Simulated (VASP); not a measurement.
PdPt2, 3 atoms in the cell. Symmetry: I4/mmm, No. 139, tetragonal system. The conventional cell has a = 3.375 Å, b = 3.375 Å, c = 8.259 Å, α = 90.00°, β = 90.00°, γ = 90.00°. Within 3.6 Å of Pd (site symmetry 4/mmm) lie 10 Pt at 2.74 to 2.76 Å and 4 Pd at 3.37 Å. Within 3.6 Å of Pt (site symmetry 4mm) lie 5 Pd at 2.74 to 2.76 Å and 9 Pt at 2.74 to 3.37 Å. 

* Program: VASP 6.6.1
* Task: single point
* Functional: PBE
* Potentials or basis: VASP PAW PBE potentials, release 64 (Pd, Pt)
* Cutoff: 520 eV
* k mesh: 20 × 20 × 20
* Occupations: gaussian, width 0.1 eV
* Spin: no spin polarisation
* Dipole correction: no
* Further INCAR settings: ALGO = Fast; EDIFF = 1e-06; NBANDS = 22

Potentials or basis: VASP PAW PBE potentials, release 64 (Pd, Pt).

The run is started by

```bash
$ cat potpaw_PBE.64/Pd/POTCAR potpaw_PBE.64/Pt/POTCAR > POTCAR
$ mpirun -np 1 vasp_std > vasp.out
```

Hardware: 1 thread of Intel Xeon 8481C (shared host).

Q: How long does it take, and how much memory?

A: Run time: 10 min on 1 thread of Intel Xeon 8481C (shared host), peak memory 0.74 GiB. Counts: scf iterations 14, k points 641.
